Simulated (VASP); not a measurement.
# Zr5N2 in VASP: notebook, part 2 of 2

VASP 6.6.1.

### Step 3. Single point, PBE

This run uses another cell than the first one, of 17.47 Å³/atom.

File INCAR:

```
PREC = Accurate
ENCUT = 520
EDIFF = 1E-6
ISMEAR = 0
SIGMA = 0.2
LREAL = F
LASPH = T
NELM = 100
ALGO = Normal
ISIF = 2
LWAVE = F
LCHARG = T
GGA = PE
LELF = T
LVHAR = T
NBANDS = 44
```

File KPOINTS:

```
Automatic mesh
0
Gamma
  6 6 2
```

File POSCAR:

```
Zr5N2
1.0
    3.2701567691      0.0000000000      0.0000000000
   -1.6350783846      2.8320388364      0.0000000000
    0.0000000000      0.0000000000     13.2062224345
Zr N
5 2
Direct
    0.6666666667      0.3333333333      0.7971192473
    0.3333333333      0.6666666667      0.6051017369
    0.3333333333      0.6666666667      0.2028807527
    0.6666666667      0.3333333333      0.3948982631
    0.0000000000      0.0000000000      0.0000000000
    0.0000000000      0.0000000000      0.6978571482
    0.0000000000      0.0000000000      0.3021428518
```

Potentials or basis: VASP PAW PBE potentials, release 64 (Zr_sv, N).

The run is started by

```sh
cat potpaw_PBE.64/Zr_sv/POTCAR potpaw_PBE.64/N/POTCAR > POTCAR
mpirun -np 1 vasp_std > vasp.out
```

OUTCAR:

```text
PREC = Accurate
   ENCUT = 520
   EDIFF = 1E-6
   ISMEAR = 0
   LREAL = F
   LASPH = T
   NELM = 100
   ISIF = 2
   GGA = PE

 ion  position               nearest neighbor table
   1  0.667  0.333  0.797-   6 2.30   6 2.30   6 2.30   2 3.16   2 3.16   2 3.16   5 3.28   5 3.28
                             5 3.28
   2  0.333  0.667  0.605-   6 2.25   6 2.25   6 2.25   1 3.16   1 3.16   1 3.16   4 3.36   4 3.36
                             4 3.36
   3  0.333  0.667  0.203-   7 2.30   7 2.30   7 2.30   4 3.16   4 3.16   4 3.16   5 3.28   5 3.28
                             5 3.28
   4  0.667  0.333  0.395-   7 2.25   7 2.25   7 2.25   3 3.16   3 3.16   3 3.16   2 3.36   2 3.36
                             2 3.36
[... 859 lines left out ...]
  in kB        0.3982541      0.3982541      3.1390183     -0.0000000      0.0000000     -0.0000000
  external PRESSURE =       1.3118422 kB  Pullay stress =       0.0000000 kB

 VOLUME and BASIS-vectors are now :
 -----------------------------------------------------------------------------
  energy-cutoff  :      520.00
  volume of cell :      122.31
      direct lattice vectors                 reciprocal lattice vectors
     3.270156769  0.000000000  0.000000000     0.305795737  0.176551251  0.000000000
    -1.635078385  2.832038836  0.000000000     0.000000000  0.353102502  0.000000000
     0.000000000  0.000000000 13.206222435     0.000000000  0.000000000  0.075721881

 POSITION                                       TOTAL-FORCE (eV/Angst)
 -----------------------------------------------------------------------------------
      1.63508      0.94401     10.52693        -0.000000      0.000000     -0.046708
     -0.00000      1.88803      7.99111         0.000000      0.000000      0.006709
     -0.00000      1.88803      2.67929        -0.000000      0.000000      0.046708
      1.63508      0.94401      5.21511        -0.000000     -0.000000     -0.006709
      0.00000      0.00000      0.00000         0.000000      0.000000      0.000000
      0.00000      0.00000      9.21606         0.000000     -0.000000      0.017316
      0.00000      0.00000      3.99017         0.000000      0.000000     -0.017316
 -----------------------------------------------------------------------------------
    total drift:                                0.000000     -0.000000      0.000000

  FREE ENERGIE OF THE ION-ELECTRON SYSTEM (eV)
  ---------------------------------------------------
  free  energy   TOTEN  =       -66.4753972326 eV

  energy  without entropy=      -66.3626808669  energy(sigma->0) =      -66.41903905
```

OSZICAR:

```text
N       E                     dE             d eps       ncg     rms          rms(c)
DAV:   1     0.753284536508E+03    0.75328E+03   -0.38088E+04  1232   0.161E+03
DAV:   2    -0.723188335980E+01   -0.76052E+03   -0.74322E+03  1448   0.475E+02
DAV:   3    -0.700613510701E+02   -0.62829E+02   -0.61873E+02  1860   0.111E+02
DAV:   4    -0.747595676149E+02   -0.46982E+01   -0.46766E+01  1872   0.268E+01
DAV:   5    -0.749415768861E+02   -0.18201E+00   -0.18189E+00  1672   0.468E+00    0.339E+01
DAV:   6    -0.676772526002E+02    0.72643E+01   -0.63983E+01  1560   0.292E+01    0.150E+01
DAV:   7    -0.721206685350E+02   -0.44434E+01   -0.74946E+01  1684   0.221E+01    0.121E+01
DAV:   8    -0.664824786464E+02    0.56382E+01   -0.31454E+01  1544   0.126E+01    0.587E+00
DAV:   9    -0.665822284561E+02   -0.99750E-01   -0.27700E+00  1816   0.603E+00    0.209E+00
DAV:  10    -0.664759666117E+02    0.10626E+00   -0.91796E-01  1576   0.395E+00    0.113E+00
DAV:  11    -0.664833100146E+02   -0.73434E-02   -0.15617E-01  1756   0.198E+00    0.694E-01
DAV:  12    -0.664765376964E+02    0.67723E-02   -0.84833E-02  1592   0.110E+00    0.258E-01
DAV:  13    -0.664754360762E+02    0.11016E-02   -0.97969E-03  1644   0.355E-01    0.976E-02
DAV:  14    -0.664753898474E+02    0.46229E-04   -0.61960E-04  1664   0.131E-01    0.364E-02
DAV:  15    -0.664753956918E+02   -0.58443E-05   -0.77726E-05  1788   0.509E-02    0.781E-03
DAV:  16    -0.664753979107E+02   -0.22189E-05   -0.15271E-05  1464   0.162E-02    0.448E-03
DAV:  17    -0.664753967241E+02    0.11866E-05   -0.18335E-06   796   0.583E-03    0.132E-03
DAV:  18    -0.664753972326E+02   -0.50847E-06   -0.21891E-07   772   0.290E-03
   1 F= -.66475397E+02 E0= -.66419039E+02  d E =-.112716E+00
```

stdout:

```text
POSCAR found type information on POSCAR ZrN
 POSCAR found :  2 types and       7 ions
 scaLAPACK will be used
 LDA part: xc-table for (Slater+PW92), standard interpolation
 POSCAR, INCAR and KPOINTS ok, starting setup
 FFT: planning ... GRIDC
 FFT: planning ... GRID_SOFT
 FFT: planning ... GRID
 WAVECAR not read
 entering main loop
```

Run time: 58 s. Hardware: 1 thread of Intel Xeon 6975P-C (Granite Rapids), shared host; peak memory 0.24 GiB.

Results:

```
Free energy            : -66.4754 eV
Pressure               : 0.1 GPa
Largest force          : 0.047 eV/Å
Band gap on the k mesh : zero (bands 35 and 36 overlap by 0.91 eV)
```

Forces on the atoms (eV/Å):
```
Zr   0.000  0.000 -0.047
Zr   0.000  0.000  0.007
Zr   0.000  0.000  0.047
Zr   0.000  0.000 -0.007
Zr   0.000  0.000  0.000
N    0.000  0.000  0.017
N    0.000  0.000 -0.017
```

Caveat: the k points lie up to 0.37 Å⁻¹ apart, too coarse for converged energies and pressures of a metal.

### Step 4. Single point, PBE

This run uses another cell than the first one, of 17.49 Å³/atom.

File INCAR:

```
SYSTEM = Zr5N2
ALGO = Normal
EDIFF = 1E-6
ENCUT = 520
GGA = PE
ISIF = 2
ISMEAR = 0
LASPH = .True.
LCHARG = .True.
LELF = .True.
LREAL = .False.
LVHAR = .True.
LWAVE = .False.
NBANDS = 44
NELM = 80
PREC = Accurate
SIGMA = 0.2
```

File KPOINTS:

```
k-points
0
Gamma
  6 6 2
  0 0 0
```

File POSCAR:

```
Zr5N2
1.0
    3.2727329412     -0.0000437635     -0.0021133806
   -1.6365303888      2.8290060049     -0.0108289490
   -0.0073267277     -0.0536799146     13.2246401096
Zr N
5 2
Direct
    0.6663965712      0.3310591433      0.7965377308
    0.3286208416      0.6572508741      0.6050676230
    0.3336102859      0.6689475431      0.2034628371
    0.6713837960      0.3427507157      0.3949313050
   -0.0000172222     -0.0000042660     -0.0000014620
   -0.0024311368      0.9941754003      0.6977778144
    1.0024368644      0.0058205896      0.3022241518
```

The run is started by

```sh
cat potpaw_PBE.64/Zr_sv/POTCAR potpaw_PBE.64/N/POTCAR > POTCAR
mpirun -np 1 vasp_std > vasp.out
```

Run time: 2.2 min. Hardware: 1 thread of Intel Xeon 6975P-C (Granite Rapids), shared host; peak memory 0.31 GiB.

Results (log left out):

| Property | Result |
| --- | --- |
| Free energy | -66.4756 eV |
| Pressure | 0.1 GPa |
| Largest force | 0.020 eV/Å |
| Band gap on the k mesh | zero (bands 35 and 36 overlap by 0.90 eV) |

Forces on the atoms (eV/Å):
```
Zr  -0.001 -0.002  0.020
Zr   0.001  0.002 -0.017
Zr   0.001  0.002 -0.020
Zr  -0.001 -0.002  0.017
Zr   0.000  0.000  0.000
N   -0.002 -0.001 -0.002
N    0.001  0.001  0.002
```

Stress tensor (GPa, compression positive):
```
 0.05 -0.01  0.02
-0.01  0.10  0.07
 0.02  0.07  0.16
```

Levels at points of the mesh, in eV from the Fermi level:
```
           k point  band 32  band 33  band 34  band 35  band 36  band 37  band 38  band 39
(0.00, 0.00, 0.00)    -0.72     0.08     0.66     0.68     0.74     0.76     0.78     1.16
(0.50, 0.00, 0.00)    -1.64    -0.55    -0.31    -0.09     0.12     1.20     1.66     1.83
(0.00, 0.50, 0.00)    -1.63    -0.62    -0.26     0.03     0.09     1.17     1.66     1.83
(0.50, 0.50, 0.00)    -1.64    -0.56    -0.30    -0.08     0.11     1.19     1.66     1.83
(0.00, 0.00, 0.50)    -0.75     0.37     0.47     0.56     0.58     0.88     0.90     1.17
(0.50, 0.00, 0.50)    -1.58    -0.58    -0.27    -0.16     0.25     1.20     1.63     1.66
(0.00, 0.50, 0.50)    -1.58    -0.64    -0.24    -0.03     0.24     1.17     1.63     1.66
(0.50, 0.50, 0.50)    -1.58    -0.58    -0.26    -0.15     0.24     1.19     1.64     1.66
```

Caveat: the k points lie up to 0.37 Å⁻¹ apart, too coarse for converged energies and pressures of a metal.

### Step 5. The runs side by side

```csv
cell,gap on the mesh (eV),pressure (GPa),largest force (eV/Å)
"a = 3.229, b = 3.229, c = 13.254 Å, angles 90.0, 90.0, 120.0°, 7 atoms, atomic positions A",none,0.3,0.01
"a = 3.270, b = 3.270, c = 13.206 Å, angles 90.0, 90.0, 120.0°, 7 atoms, atomic positions B",none,0.1,0.05
"a = 3.273, b = 3.268, c = 13.225 Å, angles 90.4, 90.1, 120.0°, 7 atoms, atomic positions C",none,0.1,0.02
```

Alike in all rows: task single point; level PBE; potentials or basis VASP PAW PBE potentials, release 64 (Zr_sv, N); no spin polarisation; k mesh 6 × 6 × 2; cutoff (eV) 520; smearing gaussian 0.2 eV.

Caveats: all runs use coarse meshes.

Total energies depend on the potentials used, so only differences within one code and one set of settings carry meaning.
